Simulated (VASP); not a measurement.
Here is a VASP 6.6.1 calculation.

Contents of INCAR:

```
SYSTEM = BN
PREC = Accurate
ENCUT = 600
EDIFF = 1E-6
ISMEAR = 0
SIGMA = 0.05
LREAL = .FALSE.
LASPH = .TRUE.
NELM = 120
ALGO = Normal
ISIF = 2
LWAVE = .FALSE.
LCHARG = .FALSE.
GGA = PE
NBANDS = 16
GGA_COMPAT = .FALSE.
```

File KPOINTS:

```
regular mesh
0
G
  12 12 6
  0 0 0
```

POSCAR

```
BN
1.0
    2.5133699851      0.0000000000      0.0000000000
   -1.2566849926      2.1766422562      0.0000000000
    0.0000000000      0.0000000000      4.3641835524
B N
2 2
Direct
    0.6666666667      0.3333333333      0.9998058548
    0.3333333333      0.6666666667      0.4998058548
    0.6666666667      0.3333333333      0.6251941452
    0.3333333333      0.6666666667      0.1251941452
```

Potentials or basis: VASP PAW PBE potentials, release 64 (B, N).

Command:

```sh
$ cat potpaw_PBE.64/B/POTCAR potpaw_PBE.64/N/POTCAR > POTCAR
$ mpirun -np 1 vasp_std > vasp.out
```

Estimate the band gap on the k mesh.

5.03 eV (least direct gap 6.95 eV).

What does it give for the largest force?

0.073 eV/Å.

Predict the pressure.

1.0 GPa.

Stress tensor (GPa, compression positive):
```
 16.00   0.00   0.00
  0.00  16.00   0.00
  0.00   0.00 -29.08
```

Caveat: the stress differs along the axes, from -29 to 16 GPa. A k mesh can miss the band edges.

Run time: the PBE single point behind this (4 atoms in its input) took 27 s of wall time on one MPI rank of Intel Xeon 8481C. The host was shared with other jobs, which can slow a run.
